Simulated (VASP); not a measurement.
# K2NaP2Pb (P1) in VASP: single point with revPBE

Aim: the single point of K2NaP2Pb with revPBE.

Program: VASP 6.6.1. These are calculated values, not measurements. Logs are shortened: lines on timing, memory, paths and dates and some standing lists are left out, and cuts for length are marked.

**1. The cell of the first run**

The typed cell holds 12 atoms: a = 6.671 Å, b = 6.771 Å, c = 8.931 Å, α = 67.84°, β = 111.45°, γ = 89.31°.

**2. Single point, revPBE**

Input file INCAR:

```
SYSTEM = K2NaP2Pb
PREC = Accurate
ENCUT = 520
EDIFF = 1E-6
ISMEAR = -1
SIGMA = 0.1
LREAL = .FALSE.
LASPH = .TRUE.
NELM = 100
ALGO = Fast
ISIF = 2
LWAVE = .FALSE.
LCHARG = .FALSE.
GGA = RE
NBANDS = 61
```

Input file KPOINTS:

```
Automatic mesh
0
Gamma
  3 3 3
  0 0.5 0.5
```

Input file POSCAR:

```
K2NaP2Pb
1.0
    0.0405449200      0.0128614600      6.6707289900
    6.7705648800      0.0103927700      0.0406761500
    3.3766528800      7.5809688700     -3.3005724500
K P Na Pb
4 4 2 2
Direct
    0.8451460000      0.3753090000      0.6488500000
    0.2004940000      0.5736780000      0.3755110000
    0.6702360000      0.0713520000      0.3369850000
    0.3078480000      0.9606230000      0.6314500000
    0.5885070000      0.6023710000      0.1878460000
    0.4086770000      0.4005100000      0.7952330000
    0.8964950000      0.8058030000      0.8027340000
    0.1080770000      0.2050810000      0.1920510000
    0.2434110000      0.0123750000      0.0074070000
    0.7368520000      0.0098690000      0.0129600000
    0.7612160000      0.5237500000      0.0022010000
    0.3137300000      0.5046730000      0.0264900000
```

Potentials or basis: VASP PAW PBE potentials, release 64 (K_sv, P, Na_pv, Pb_d).

Run with:

```console
> cat potpaw_PBE.64/K_sv/POTCAR potpaw_PBE.64/P/POTCAR potpaw_PBE.64/Na_pv/POTCAR potpaw_PBE.64/Pb_d/POTCAR > POTCAR
> mpirun -np 1 vasp_std > vasp.out
```

OUTCAR:

```text
SYSTEM = K2NaP2Pb
   PREC = Accurate
   ENCUT = 520
   EDIFF = 1E-6
   ISMEAR = -1
   LREAL = .FALSE.
   LASPH = .TRUE.
   NELM = 100
   ISIF = 2
   GGA = RE

 ion  position               nearest neighbor table
   1  0.845  0.375  0.649-  11 3.87
   2  0.200  0.574  0.376-   6 3.19  12 3.65  11 3.68
   3  0.670  0.071  0.337-  10 3.25   5 3.29  12 3.29  11 3.63
   4  0.308  0.961  0.631-   8 3.34  12 3.70  11 3.73
   5  0.589  0.602  0.188-  12 2.17  11 2.53   3 3.29
   6  0.409  0.401  0.795-  12 2.68  11 2.77   2 3.19
   7  0.896  0.806  0.803-  11 2.51  12 2.94
   8  0.108  0.205  0.192-  11 2.67  12 2.73   9 2.81   4 3.34
   9  0.243  0.012  0.007-   8 2.81  12 3.40  12 3.43
  10  0.737  0.010  0.013-   3 3.25  11 3.33  11 3.45
  11  0.761  0.524  0.002-   7 2.51   5 2.53   8 2.67   6 2.77  12 3.07  10 3.33  10 3.45  12 3.61
                             3 3.63   2 3.68   4 3.73   1 3.87
  12  0.314  0.505  0.026-   5 2.17   6 2.68   8 2.73   7 2.94  11 3.07   3 3.29   9 3.40   9 3.43
                            11 3.61   2 3.65   4 3.70

  LATTYP: Found a triclinic cell.
 ALAT       =    13.0851719020
 B/A-ratio  =     0.5174326400
 C/A-ratio  =     1.1589035265
 COS(alpha) =     0.0030819335
 COS(beta)  =     0.5808640653
 COS(gamma) =     0.7748534617

  Lattice vectors:

 A1 = ( -10.1472177600,  -7.5913616400,   3.2598963000)
 A2 = (  -6.7705648800,  -0.0103927700,  -0.0406761500)
 A3 = (  -0.0232858000, -15.1644064300,  -0.0289079400)

Analysis of symmetry for initial positions (statically):
=====================================================================
 Subroutine PRICEL returns:
 Original cell was already a primitive cell.

 Routine SETGRP: Setting up the symmetry group for a
 triclinic supercell.

 Subroutine GETGRP returns: Found  1 space group operations
 (whereof  1 operations were pure point group operations)
 out of a pool of  2 trial point group operations.

The static configuration has the point symmetry C_1 .

Analysis of symmetry for dynamics (positions and initial velocities):
=====================================================================
 Subroutine PRICEL returns:
 Original cell was already a primitive cell.

 Routine SETGRP: Setting up the symmetry group for a
 triclinic supercell.

 Subroutine GETGRP returns: Found  1 space group operations
 (whereof  1 operations were pure point group operations)
 out of a pool of  2 trial point group operations.

The dynamic configuration has the point symmetry C_1 .

[... 118 lines left out ...]
   NELECT =      98.0000    total number of electrons
   NUPDOWN=      -1.0000    fix difference up-down
   EMIN   =  10.00;   EMAX   =-10.00  energy-range for DOS
   EFERMI =   0.00;   METHOD = LEGACY
   ISMEAR =    -1;   SIGMA  =   0.10  broadening in eV -4-tet -1-fermi 0-gaus
   EFERMI_NEDOS =   21; number of points for ismear=-14 and -15
   IALGO  =     68    algorithm
   IMIX   =      4    mixing-type and parameters
     AMIX     =   0.40;   BMIX     =  1.00
     AMIX_MAG =   1.60;   BMIX_MAG =  1.00
  volume/ion in A,a.u.               =      28.54       192.57
  Fermi-wavevector in a.u.,A,eV,Ry     =   1.078844  2.038719 15.835867  1.163903
  Thomas-Fermi vector in A             =   2.214793
   LORBIT       =      0    0 simple, 1 ext, 2 COOP (PROOUT), +10 PAW based schemes
   GGA     = RE    functional components
   LHFCALC =     F    Hartree Fock is set to
   AEXX    =    0.0000 exact exchange contribution
   IVDW    =     0    specifies the selected vdW correction
   LEPSILON=     F    determine dielectric tensor
   LRPA    =     F    only Hartree local field effects (RPA)
 non-spin polarized calculation
 RMM-DIIS sequential band-by-band and
  energy-cutoff  :      520.00
  volume of cell :      342.43
 maximum number of plane-waves:      9250
 NGX is ok and might be reduce to    50
   NGX = 25   NGY = 25   NGZ = 33

 number of electron      98.0000002 magnetization

 Free energy of the ion-electron system (eV)
  ---------------------------------------------------
  ext. energy  EPLUGINS =         0.00000000
  ---------------------------------------------------
  free energy    TOTEN  =       -33.08346339 eV

  energy without entropy =      -32.97364949  energy(sigma->0) =      -33.02855644

 E-fermi :   3.7775     XC(G=0):  -8.1212

 val. band max:        3.7221472137   @ k =  -0.0000   0.1667   0.1667
 cond. band min:       3.7786726690   @ k =  -0.3333   0.5000   0.1667
 fundamental gap:      0.0565254553
 Fermi energy:         3.7774514931

 k-point     1 :      -0.0000    0.1667    0.1667
  band No.  band energies     occupation
      1     -28.2888      2.00000
      2     -28.1308      2.00000
      3     -28.0424      2.00000
      4     -27.9944      2.00000
      5     -21.1273      2.00000
      6     -21.0964      2.00000
[... 885 lines left out ...]
     60       6.9939      0.00000
     61       7.3666      0.00000

------------------------ aborting loop because EDIFF is reached ----------------------------------------

  FORCE on cell =-STRESS in cart. coord.  units (eV):
  Direction    XX          YY          ZZ          XY          YZ          ZX
  --------------------------------------------------------------------------------------
  -------------------------------------------------------------------------------------
  Total       12.4943941     13.7365893     18.8158446      4.1282224      2.2978280      3.6643993
  in kB       58.4588980     64.2708934     88.0357647     19.3151687     10.7511008     17.1450285
  external PRESSURE =      70.2551854 kB  Pullay stress =       0.0000000 kB

 VOLUME and BASIS-vectors are now :
 -----------------------------------------------------------------------------
  energy-cutoff  :      520.00
  volume of cell :      342.43
      direct lattice vectors                 reciprocal lattice vectors
     0.040544920  0.012861460  6.670728990    -0.001000684  0.065659888  0.149788140
     6.770564880  0.010392770  0.040676150     0.147804364 -0.066169386 -0.000770783
     3.376652880  7.580968870 -3.300572450    -0.000200928  0.131888578 -0.000253066

 POSITION                                       TOTAL-FORCE (eV/Angst)
 -----------------------------------------------------------------------------------
      4.76626      4.93368      3.51143         0.329739      0.074892     -0.123419
      5.16022      2.85528      0.12137         0.139290     -0.074822     -0.010435
      1.64815      2.56403      3.36162        -0.316676      0.653079      0.090231
      8.64863      4.80095      0.00850        -0.105384      0.043069      0.060495
      4.73654      1.43788      3.33027         5.599421      5.506227      3.266488
      5.41347      6.03806      0.11774        -0.850791     -0.376419     -0.030250
      8.20264      6.10541      3.36357         1.436097     -1.047711      1.133332
      2.04139      1.45945      0.09542        -0.930032      1.121997      0.053599
      0.11867      0.05941      1.59978        -0.161291     -0.205035     -0.054821
      0.14046      0.10783      4.87297        -0.047141     -0.248711      0.344498
      3.58438      0.03192      5.09191        -1.377178     -0.680664      1.440150
      3.51909      0.21010      2.02590        -3.716053     -4.765901     -6.169868
 -----------------------------------------------------------------------------------
    total drift:                               -0.000063      0.003382      0.001166

  FREE ENERGIE OF THE ION-ELECTRON SYSTEM (eV)
  ---------------------------------------------------
  free  energy   TOTEN  =       -33.0834633947 eV

  energy  without entropy=      -32.9736494931  energy(sigma->0) =      -33.02855644
```

OSZICAR:

```text
N       E                     dE             d eps       ncg     rms          rms(c)
DAV:   1     0.102149202883E+04    0.10215E+04   -0.44728E+04  1708   0.157E+03
DAV:   2     0.874656415380E+02   -0.93403E+03   -0.89804E+03  1766   0.455E+02
DAV:   3    -0.295367316348E+02   -0.11700E+03   -0.11500E+03  2386   0.175E+02
[... 29 lines left out ...]
RMM:  33    -0.330834584333E+02   -0.15723E-05   -0.14613E-05  2515   0.199E-02    0.967E-03
RMM:  34    -0.330834601331E+02   -0.16999E-05   -0.15658E-05  2430   0.187E-02    0.103E-02
RMM:  35    -0.330834613205E+02   -0.11874E-05   -0.11434E-05  2365   0.176E-02    0.101E-02
RMM:  36    -0.330834624674E+02   -0.11469E-05   -0.10809E-05  2278   0.165E-02    0.102E-02
RMM:  37    -0.330834633947E+02   -0.92723E-06   -0.86566E-06  2221   0.155E-02
   1 F= -.33083463E+02 E0= -.33028556E+02  d E =-.109814E+00
```

stdout:

```text
POSCAR found type information on POSCAR K P NaPb
 POSCAR found :  4 types and      12 ions
 scaLAPACK will be used
 -----------------------------------------------------------------------------
|                                                                             |
|                                                                             |
|     You enforced a specific xc type in the INCAR file but a different       |
|     I HOPE YOU KNOW WHAT YOU ARE DOING!                                     |
|                                                                             |
 -----------------------------------------------------------------------------

 LDA part: xc-table for (Slater+PW92), standard interpolation
 POSCAR, INCAR and KPOINTS ok, starting setup
 FFT: planning ... GRIDC
 FFT: planning ... GRID_SOFT
 FFT: planning ... GRID
 WAVECAR not read
 entering main loop
WARNING in EDDRMM: call to ZHEGV failed, returncode =   8  4     38
```

It took 21 min on 1 thread of Intel Xeon Platinum 8259CL at 2.50GHz (Skylake/Cascade Lake), shared host; peak memory 0.58 GiB.

Results:

| Item | Value |
| --- | --- |
| Free energy | -33.0835 eV |
| Pressure | 7.0 GPa |
| Largest force | 8.637 eV/Å |
| Band gap on the k mesh | zero (bands 49 and 50 overlap by 0.28 eV) |

Forces in eV/Å, atoms in the order of the input:
```
K    0.330  0.075 -0.123
K    0.139 -0.075 -0.010
K   -0.317  0.653  0.090
K   -0.105  0.043  0.060
P    5.599  5.506  3.266
P   -0.851 -0.376 -0.030
P    1.436 -1.048  1.133
P   -0.930  1.122  0.054
Na  -0.161 -0.205 -0.055
Na  -0.047 -0.249  0.344
Pb  -1.377 -0.681  1.440
Pb  -3.716 -4.766 -6.170
```

Stress tensor (GPa, compression positive):
```
5.85 1.93 1.71
1.93 6.43 1.08
1.71 1.08 8.80
```

Caveat: the cell stands under pressure; the PAW data sets were made with another functional, which shifts forces and pressure a little; spin-orbit coupling is left out, which moves the levels of the heavy elements.
